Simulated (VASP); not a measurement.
**Zr2CO2: single point with PBEsol+D3(BJ)**

The system is Zr2CO2, a sheet with vacuum.

```
O Zr C
1.0
     3.26480    0.00000    0.00000
    -1.63240    2.82740    0.00000
     0.00000    0.00000   33.00000
O Zr C
2 2 1
Direct
  0.66667 0.33333 0.21200
  0.33333 0.66667 0.35164
  0.33333 0.66667 0.23981
  0.66667 0.33333 0.32383
  0.00000 0.00000 0.28182
```

```json
{"Program": "VASP 6.6.1", "Task": "single point", "Functional": "PBEsol", "Dispersion": "D3(BJ)", "Potentials or basis": "VASP PAW PBE potentials, release 64 (O, Zr_sv, C)", "Cutoff": "520 eV", "k mesh": "12 × 12 × 1", "Occupations": "gaussian, width 0.03 eV", "Spin": "no spin polarisation"}
```

```json
{
 "Largest force": "0.036 eV/Å",
 "Band gap on the k mesh": "0.90 eV (least direct gap 1.85 eV)",
 "Dispersion energy per atom": "-0.185 eV"
}
```

Forces in eV/Å, atoms in the order of the input:
```
O    0.000  0.000 -0.036
O    0.000  0.000  0.036
Zr   0.000  0.000  0.014
Zr   0.000  0.000 -0.014
C    0.000  0.000  0.000
```

Levels at points of the mesh, in eV from the valence-band top:
| k point | band 18 | band 19 | band 20 | band 21 | band 22 | band 23 |
| --- | --- | --- | --- | --- | --- | --- |
| (0.00, 0.00, 0.00) | -1.25 | 0.00 | 0.00 | 1.85 | 1.85 | 2.28 |
| (0.50, 0.00, 0.00) | -2.89 | -1.36 | -1.01 | 0.90 | 3.21 | 4.09 |

Wall time 7.7 min on 1 thread of Intel Xeon 8481C (shared host), peak memory 0.44 GiB.

Caveat: the PAW data sets were made with another functional, which shifts forces and pressure a little.
